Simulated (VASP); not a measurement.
# Al16N17 (a cell with a defect) in VASP: further runs

Al16N17 (a cell with a defect) is run at these levels: PBE; tasks: single point.

Everything below comes from runs of VASP 6.6.1. Logs are shortened: lines on timing, memory, paths and dates and some standing lists are left out, and cuts for length are marked.

**1. The cell of the first run**

The cell holds a defect, 33 atoms: a = 6.260 Å, b = 6.260 Å, c = 10.035 Å, α = 90.00°, β = 90.00°, γ = 120.00°.

**2. Single point, PBE, collinear spin**

Contents of INCAR:

```
PREC     = Accurate       # precision mode
ENCUT    = 520            # plane-wave cutoff, eV
EDIFF    = 1E-6           # SCF threshold, eV
ISMEAR   = -1             # smearing method
SIGMA    = 0.01           # smearing width, eV
LREAL    = Auto         
LASPH    = T              # aspherical terms in the spheres
NELM     = 200            # most SCF steps
ALGO     = Normal         # electronic algorithm
ISIF     = 2              # what is computed and relaxed
LWAVE    = F              # write WAVECAR
LCHARG   = F              # write CHGCAR
ISPIN    = 2              # spin polarisation
MAGMOM   = 0 0 0 0 0 0 0 0 0 0 0 0 0 0 0 0 0.01 0.19 0.06 0 0.01 0 0.06 0 0 0 0 0.01 0 0 0 0.01 0.19 # initial moments
LORBIT   = 11             # projections on sites
NUPDOWN  = 1.0            # fixed moment
GGA      = PE             # functional
NBANDS   = 92             # bands
GGA_COMPAT= F
```

Contents of KPOINTS:

```
regular mesh
0
Gamma
  1 1 1
```

Contents of POSCAR:

```
Al16N17
1.0
    6.2595139300      0.0000000600      0.0000000000
   -3.1297570200      5.4208980500      0.0000000000
    0.0000000000      0.0000000000     10.0348065100
Al N
16 17
Direct
    0.3443047544      0.1393863580      0.2576237528
    0.1643607465      0.3260137795      0.4987780784
    0.3324980636      0.1590814424      0.7433038977
    0.1555845828      0.3217302373      0.9805949105
    0.3442720527      0.6925794689      0.2576551505
    0.1607345678      0.8242423205      0.5002737054
    0.3325205412      0.6611745032      0.7432725366
    0.1650390040      0.8264068355      0.9990403891
    0.8224727211      0.1550894799      0.2398363612
    0.6709749453      0.3299849919      0.4962278890
    0.8267393462      0.1572145043      0.7454914733
    0.6602750752      0.3246162878      0.9974027294
    0.8316109864      0.6596931259      0.2435894564
    0.6709994774      0.8286836983      0.4962226059
    0.8313296412      0.6595153796      0.7487686662
    0.6603050709      0.8234044525      0.9974026754
    0.3336395843      0.1593224042      0.4470610533
    0.1298645569      0.4194033913      0.1709567256
    0.3315202473      0.1591419974      0.9333931753
    0.1619434562      0.3248357529      0.6911148701
    0.3336314514      0.6619938629      0.4470910269
    0.1613680497      0.8244985150      0.1911820177
    0.3315681224      0.6602335666      0.9333237603
    0.1627557798      0.8252585190      0.6904083079
    0.8356786352      0.1616797816      0.4353640421
    0.6544977607      0.3233127985      0.1905312115
    0.8200132708      0.1538537766      0.9363567438
    0.6668005045      0.3283364329      0.6879469660
    0.8326756452      0.6601709044      0.4382473187
    0.6544138995      0.8188547013      0.1905214323
    0.8302638559      0.6589934550      0.9438556189
    0.6668241191      0.8261611543      0.6879098568
    0.1297644504      0.1980844883      0.1710958597
```

Potentials or basis: VASP PAW PBE potentials, release 64 (Al, N).

Run with:

```sh
> cat potpaw_PBE.64/Al/POTCAR potpaw_PBE.64/N/POTCAR > POTCAR
> mpirun -np 1 vasp_gam > vasp.out
```

OUTCAR:

```text
PREC = Accurate
   ENCUT = 520
   EDIFF = 1E-6
   ISMEAR = -1
   LREAL = Auto
   LASPH = T
   NELM = 200
   ISIF = 2
   ISPIN = 2
   LORBIT = 11
   NUPDOWN = 1.0
   GGA = PE

 ion  position               nearest neighbor table
   1  0.344  0.139  0.258-  33 1.78  26 1.82  22 1.84  17 1.91   5 2.80   9 2.95   6 2.98  10 2.98
                             8 3.10  13 3.11  12 3.13   2 3.13  13 3.16   9 3.32
   2  0.164  0.326  0.499-  25 1.89  21 1.89  17 1.89  20 1.93   3 3.05   7 3.05  11 3.08  14 3.10
                            10 3.10   6 3.13   6 3.13   5 3.13   1 3.13  10 3.16  14 3.16   9 3.19
   3  0.332  0.159  0.743-  24 1.89  28 1.90  20 1.90  19 1.91   4 3.01   6 3.04   2 3.05  10 3.08
                            11 3.10  12 3.11   7 3.12  15 3.13  15 3.13   8 3.14   7 3.14  11 3.16
   4  0.156  0.322  0.981-  27 1.87  19 1.90  23 1.90  18 2.04  33 2.04  11 2.96   7 3.01   3 3.01
                            12 3.11  16 3.11   8 3.14   8 3.14  16 3.15  12 3.15   9 3.17
   5  0.344  0.693  0.258-  18 1.79  30 1.82  22 1.84  21 1.91   1 2.80   9 2.95   6 2.98  14 2.98
                             8 3.10  13 3.11  16 3.13   2 3.13  13 3.16   9 3.32
   6  0.161  0.824  0.500-  29 1.88  17 1.89  21 1.89  24 1.91   5 2.98   1 2.98   7 3.04   3 3.04
                            15 3.07  14 3.08  10 3.08   2 3.13   2 3.13  13 3.13  10 3.18  14 3.18
   7  0.333  0.661  0.743-  24 1.89  32 1.90  20 1.90  23 1.91   4 3.01   6 3.04   2 3.05  14 3.08
                            11 3.10  16 3.11   3 3.12  15 3.13  15 3.13   8 3.14   3 3.14  11 3.16
   8  0.165  0.826  0.999-  31 1.90  19 1.92  23 1.92  22 1.93  13 3.05  15 3.10   1 3.10   5 3.10
                            12 3.11  16 3.11   4 3.14   4 3.14   3 3.14   7 3.14  16 3.15  12 3.15
   9  0.822  0.155  0.240-  26 1.89  30 1.89  33 1.93  18 1.93  25 1.96   1 2.95   5 2.95  16 3.03
                            12 3.03  14 3.12  10 3.12  13 3.13  13 3.13   4 3.17   2 3.19   5 3.32
  10  0.671  0.330  0.496-  29 1.88  17 1.89  25 1.91  28 1.92   1 2.98  11 3.07   6 3.08   3 3.08
                            15 3.10   2 3.10  13 3.10  14 3.12   9 3.12  14 3.14   2 3.16   6 3.18
  11  0.827  0.157  0.745-  28 1.89  32 1.89  20 1.90  27 1.92   4 2.96  10 3.07  14 3.07   2 3.08
                             7 3.10   3 3.10  16 3.11  12 3.11  15 3.13  15 3.13   3 3.16   7 3.16
  12  0.660  0.325  0.997-  31 1.89  27 1.89  19 1.89  26 1.94   9 3.03  13 3.07  15 3.09   3 3.11
                            11 3.11   8 3.11   4 3.11  16 3.12   1 3.13  16 3.14   8 3.15   4 3.15
  13  0.832  0.660  0.244-  22 1.86  30 1.90  26 1.90  29 1.95   8 3.05  16 3.07  12 3.07  14 3.10
                            10 3.10   1 3.11   5 3.11   9 3.13   9 3.13   6 3.13   5 3.16   1 3.16
  14  0.671  0.829  0.496-  29 1.88  21 1.89  25 1.91  32 1.92   5 2.98  11 3.07   6 3.08   7 3.08
[... 8 lines left out ...]
  20  0.162  0.325  0.691-   3 1.90   7 1.90  11 1.90   2 1.93
  21  0.334  0.662  0.447-   2 1.89   6 1.89  14 1.89   5 1.91
  22  0.161  0.824  0.191-   5 1.84   1 1.84  13 1.86   8 1.93
[... 9 lines left out ...]
  32  0.667  0.826  0.688-  11 1.89   7 1.90  15 1.90  14 1.92
  33  0.130  0.198  0.171-  18 1.39   1 1.78   9 1.93   4 2.04

  LATTYP: Found a hexagonal cell.
 ALAT       =     6.2595139300
 C/A-ratio  =     1.6031287129

[... 237 lines left out ...]
 Fermi energy:         7.2538135479

 spin component 1

 k-point     1 :       0.0000    0.0000    0.0000
  band No.  band energies     occupation
      1     -12.2862      1.00000
      2      -8.7542      1.00000
      3      -7.9933      1.00000
      4      -7.7274      1.00000
      5      -7.0040      1.00000
      6      -6.9236      1.00000
[... 70 lines left out ...]
     77      12.0877      0.00000
     78      12.2097      0.00000
 Fermi energy:         7.3580332604

 spin component 2

 k-point     1 :       0.0000    0.0000    0.0000
  band No.  band energies     occupation
      1     -11.9308      1.00000
      2      -8.7402      1.00000
      3      -7.9704      1.00000
      4      -7.7167      1.00000
      5      -6.9831      1.00000
      6      -6.9127      1.00000
[... 70 lines left out ...]
     77      12.0984      0.00000
     78      12.2310      0.00000
 [bands above 78 left out]

------------------------ aborting loop because EDIFF is reached ----------------------------------------

  FORCE on cell =-STRESS in cart. coord.  units (eV):
  Direction    XX          YY          ZZ          XY          YZ          ZX
  --------------------------------------------------------------------------------------
  -------------------------------------------------------------------------------------
  Total       26.9809303     27.2492671    -11.6991055     -0.2346795      0.9613300      1.6994892
  in kB      126.9540755    128.2166874    -55.0481064     -1.1042436      4.5233713      7.9966510
  external PRESSURE =      66.7075522 kB  Pullay stress =       0.0000000 kB

 VOLUME and BASIS-vectors are now :
 -----------------------------------------------------------------------------
  energy-cutoff  :      520.00
  volume of cell :      340.50
      direct lattice vectors                 reciprocal lattice vectors
     6.259513930  0.000000060  0.000000000     0.159756813  0.092235641  0.000000000
    -3.129757020  5.420898050  0.000000000    -0.000000002  0.184471279  0.000000000
     0.000000000  0.000000000 10.034806510     0.000000000  0.000000000  0.099653142

 POSITION                                       TOTAL-FORCE (eV/Angst)
 -----------------------------------------------------------------------------------
      1.71893      0.75560      2.58520        -0.016426     -0.007227     -0.003997
      0.00847      1.76729      5.00514         0.001934      0.000606     -0.001784
      1.58339      0.86236      7.45891         0.002289     -0.001888      0.000441
     -0.03305      1.74407      9.84008        -0.000634      0.000824      0.002826
     -0.01263      3.75440      2.58552        -0.004604     -0.011117     -0.008126
     -1.57356      4.46813      5.02015         0.000865     -0.003083     -0.001411
[... 25 lines left out ...]
      1.58831      4.47854      6.90304        -0.001638      0.001639      0.003075
      0.19231      1.07380      1.71691         0.064018     -0.095554      0.000628
 -----------------------------------------------------------------------------------
    total drift:                                0.009786     -0.022025     -0.011147

  FREE ENERGIE OF THE ION-ELECTRON SYSTEM (eV)
  ---------------------------------------------------
  free  energy   TOTEN  =      -233.0635699867 eV

  energy  without entropy=     -233.0635699867  energy(sigma->0) =     -233.06356999

 total charge

# of ion       s       p       d       tot
------------------------------------------
    1        0.402   0.500   0.000   0.902
    2        0.338   0.440   0.000   0.778
    3        0.340   0.445   0.000   0.785
    4        0.324   0.435   0.000   0.758
    5        0.402   0.500   0.000   0.902
    6        0.342   0.448   0.000   0.790
[... 25 lines left out ...]
   32        1.194   2.686   0.000   3.880
   33        1.280   2.588   0.000   3.868
--------------------------------------------------
tot         26.058  52.566   0.000  78.623

 magnetization (x)

# of ion       s       p       d       tot
------------------------------------------
    1       -0.001   0.003   0.000   0.001
    2       -0.000  -0.000   0.000  -0.000
    3        0.002   0.004   0.000   0.006
    4       -0.003  -0.004   0.000  -0.006
    5       -0.001   0.003   0.000   0.001
    6       -0.000  -0.000   0.000  -0.000
[... 25 lines left out ...]
   32        0.000   0.009   0.000   0.009
   33        0.006   0.239   0.000   0.246
--------------------------------------------------
tot          0.021   0.618   0.000   0.640
```

OSZICAR:

```text
N       E                     dE             d eps       ncg     rms          rms(c)
DAV:   1     0.945335999454E+03    0.94534E+03   -0.71530E+04   368   0.139E+03
DAV:   2    -0.177371319416E+03   -0.11227E+04   -0.10521E+04   496   0.313E+02
DAV:   3    -0.272820209497E+03   -0.95449E+02   -0.94393E+02   432   0.963E+01
DAV:   4    -0.274585395347E+03   -0.17652E+01   -0.17601E+01   432   0.145E+01
DAV:   5    -0.274614559369E+03   -0.29164E-01   -0.29146E-01   432   0.185E+00    0.360E+01
DAV:   6    -0.232996780149E+03    0.41618E+02   -0.16166E+02   432   0.345E+01    0.128E+01
DAV:   7    -0.233138607936E+03   -0.14183E+00   -0.90597E+00   416   0.793E+00    0.889E+00
DAV:   8    -0.233063116043E+03    0.75492E-01   -0.12912E+00   416   0.429E+00    0.230E+00
DAV:   9    -0.233060607815E+03    0.25082E-02   -0.29251E-01   432   0.205E+00    0.103E+00
DAV:  10    -0.233058959774E+03    0.16480E-02   -0.84844E-02   424   0.876E-01    0.513E-01
DAV:  11    -0.233061854386E+03   -0.28946E-02   -0.75561E-03   416   0.330E-01    0.268E-01
DAV:  12    -0.233063267180E+03   -0.14128E-02   -0.19353E-03   408   0.160E-01    0.137E-01
DAV:  13    -0.233063486412E+03   -0.21923E-03   -0.54319E-04   432   0.926E-02    0.562E-02
DAV:  14    -0.233063552283E+03   -0.65871E-04   -0.20392E-04   448   0.499E-02    0.231E-02
DAV:  15    -0.233063564310E+03   -0.12027E-04   -0.26821E-05   432   0.176E-02    0.108E-02
DAV:  16    -0.233063569252E+03   -0.49420E-05   -0.87494E-06   392   0.881E-03    0.544E-03
DAV:  17    -0.233063569987E+03   -0.73441E-06   -0.82694E-07   272   0.384E-03
   1 F= -.23306357E+03 E0= -.23306357E+03  d E =-.105636E-10  mag=     1.0000
```

It took 2.8 min on 1 thread of Intel Xeon (Emerald Rapids), shared host; peak memory 0.54 GiB.

What came out:

- Free energy: -233.0636 eV
- Pressure: 6.7 GPa
- Largest force: 0.119 eV/Å
- Net moment: 1.00 μB per cell
- Site moments: Al +0.00, -0.00, +0.01, -0.01 (each value once); N +0.01, +0.24, +0.05, -0.00, +0.00, +0.25 (each value once) μB
- Valence electrons inside the program's atomic spheres: Al 0.90, 0.78, 0.79, 0.76, 0.77 (each value once); N 3.88, 3.87, 3.90, 3.89, 3.86 (each value once)

Forces in eV/Å, atoms in the order of the input:
```
Al  -0.016 -0.007 -0.004
Al   0.002  0.001 -0.002
Al   0.002 -0.002  0.000
Al  -0.001  0.001  0.003
Al  -0.005 -0.011 -0.008
Al   0.001 -0.003 -0.001
Al   0.001  0.000  0.000
Al   0.001 -0.002  0.002
Al  -0.004 -0.002  0.012
Al   0.000  0.000  0.001
Al  -0.002 -0.003 -0.002
Al   0.001  0.002  0.000
Al   0.005 -0.004 -0.002
Al   0.000 -0.002 -0.002
Al   0.001 -0.001 -0.001
Al  -0.002 -0.003 -0.001
N    0.002  0.001 -0.008
N   -0.051  0.107  0.010
N    0.001  0.002  0.003
N    0.000  0.001 -0.001
N    0.000  0.003 -0.010
N   -0.002  0.004  0.000
N    0.001  0.001  0.005
N    0.001  0.001  0.001
N   -0.003  0.000  0.000
N    0.002  0.004 -0.001
N   -0.001  0.002  0.002
N   -0.001  0.000  0.001
N   -0.001  0.002 -0.002
N    0.007  0.004  0.000
N    0.000  0.000  0.000
N   -0.002  0.002  0.003
N    0.064 -0.096  0.001
```

Caveat: the k points lie up to 1.16 Å⁻¹ apart, too coarse for converged energies, forces and pressures; the total moment is fixed, so each spin has its own Fermi level and the state may be an excited one.

**3. Single point, PBE, collinear spin**

Contents of INCAR:

```
SYSTEM = Al16N17
ALGO = Normal ; EDIFF = 1E-6
ENCUT = 520 ; GGA = PE
GGA_COMPAT = .False. ; ISIF = 2
ISMEAR = -1 ; ISPIN = 2
LASPH = .True. ; LCHARG = .True.
LELF = .True. ; LORBIT = 11
LREAL = Auto ; LVHAR = .True.
LWAVE = .False. ; MAGMOM = 0 0 0 0 0 0 0 0 0 0.01 0 0 0 0 0 0 0 -0.01 0 0 0 0.17 0.01 0 0.18 0 0 0.01 -0.01 0 0 0 0.47
NBANDS = 92 ; NELM = 200
NUPDOWN = 1.0 ; PREC = Accurate
SIGMA = 0.01
```

Contents of KPOINTS:

```
k-points
0
Gamma
  1 1 1
  0 0 0
```

Contents of POSCAR:

```
Al16N17
1.0
    6.2595139300      0.0000000600      0.0000000000
   -3.1297570200      5.4208980500      0.0000000000
    0.0000000000      0.0000000000     10.0348065100
Al N
16 17
Direct
    0.3404237569      0.1789478368      0.2476844967
    0.1691089183      0.3426660994      0.4938474892
    0.3297958904      0.1736789682      0.7464869395
    0.1693474955      0.3427623934      0.9990253414
    0.3404505293      0.6776733201      0.2476801120
    0.1782699938      0.8472662550      0.4901663022
    0.3297900079      0.6723295562      0.7464892315
    0.1740351538      0.8451066497      0.9957500416
    0.8356202932      0.1758835789      0.2492946922
    0.6564889199      0.3098165553      0.5079035649
    0.8400115286      0.1781086714      0.7504812367
    0.6682109588      0.3411545362      0.9935514940
    0.8452280027      0.6806750312      0.2308602560
    0.6564671826      0.8629527649      0.5078759610
    0.8363583001      0.6762951297      0.7490546023
    0.6682151563      0.8432348142      0.9935455148
    0.3462732030      0.1834640626      0.4408050116
    0.1704028054      0.3432923793      0.1941327915
    0.3339209436      0.1761791074      0.9381766346
    0.1680788438      0.3421527158      0.6884843263
    0.3462321941      0.6790301063      0.4407961425
    0.1807824045      0.8484824741      0.1866078831
    0.3339262119      0.6739289222      0.9381814179
    0.1650632357      0.8406389399      0.6856670324
    0.8393188106      0.1778258770      0.4414353177
    0.6691644220      0.3421447780      0.1836106155
    0.8379489267      0.1770619814      0.9406298956
    0.6671302240      0.3403618631      0.6973108045
    0.8709133285      0.5830037604      0.4212329352
    0.6691761265      0.8431744921      0.1836225739
    0.8388077433      0.6774978824      0.9413806824
    0.6671177095      0.8429927879      0.6972981485
   -0.1290041969     -0.1956904525      0.4212263581
```

Potentials or basis: VASP PAW PBE potentials, release 64 (Al, N).

Run with:

```sh
> cat potpaw_PBE.64/Al/POTCAR potpaw_PBE.64/N/POTCAR > POTCAR
> mpirun -np 1 vasp_gam > vasp.out
```

Run time: 3.6 min. Hardware: 1 thread of Intel Xeon 8481C, shared host; peak memory 0.55 GiB.

Results (log left out):

| Item | Value |
| --- | --- |
| Free energy | -233.0639 eV |
| Pressure | 6.7 GPa |
| Largest force | 0.122 eV/Å |
| Net moment | 1.00 μB per cell |
| Site moments | Al +0.00, -0.00, +0.01, -0.01 (each value once); N +0.00, -0.00, +0.01, +0.05, +0.24 (each value once) μB |
| Valence electrons inside the program's atomic spheres | Al 0.78, 0.76, 0.77, 0.79, 0.90 (each value once); N 3.89, 3.87, 3.88, 3.86, 3.90 (each value once) |

Forces in eV/Å, atoms in the order of the input:
```
Al   0.001 -0.001 -0.001
Al  -0.006  0.003 -0.004
Al  -0.002  0.001 -0.004
Al   0.001  0.002  0.001
Al  -0.002  0.001 -0.001
Al   0.004  0.000  0.006
Al  -0.002  0.000 -0.002
Al  -0.003  0.002 -0.005
Al  -0.001  0.003  0.005
Al   0.004  0.010 -0.010
Al   0.001 -0.001  0.003
Al  -0.001  0.003 -0.001
Al  -0.004 -0.003 -0.002
Al   0.014  0.000 -0.009
Al   0.000  0.001 -0.001
Al   0.002  0.003  0.002
N   -0.004 -0.001  0.001
N    0.002  0.001 -0.001
N    0.003 -0.003  0.002
N    0.002 -0.001  0.000
N    0.000 -0.002  0.002
N    0.001 -0.001  0.001
N    0.000  0.002  0.002
N    0.003  0.002 -0.002
N    0.006  0.000  0.000
N    0.000 -0.001  0.005
N   -0.001 -0.001  0.002
N    0.000 -0.004 -0.006
N    0.054 -0.109  0.009
N    0.001 -0.001  0.003
N    0.000 -0.001  0.000
N   -0.002  0.000 -0.007
N   -0.070  0.098  0.011
```

Stress tensor (GPa, compression positive):
```
12.69 -0.11 -0.80
-0.11 12.82 -0.46
-0.80 -0.46 -5.50
```

Caveat: the k points lie up to 1.16 Å⁻¹ apart, too coarse for converged energies, forces and pressures; the total moment is fixed, so each spin has its own Fermi level and the state may be an excited one.

(Continued in part 2 of 2.)
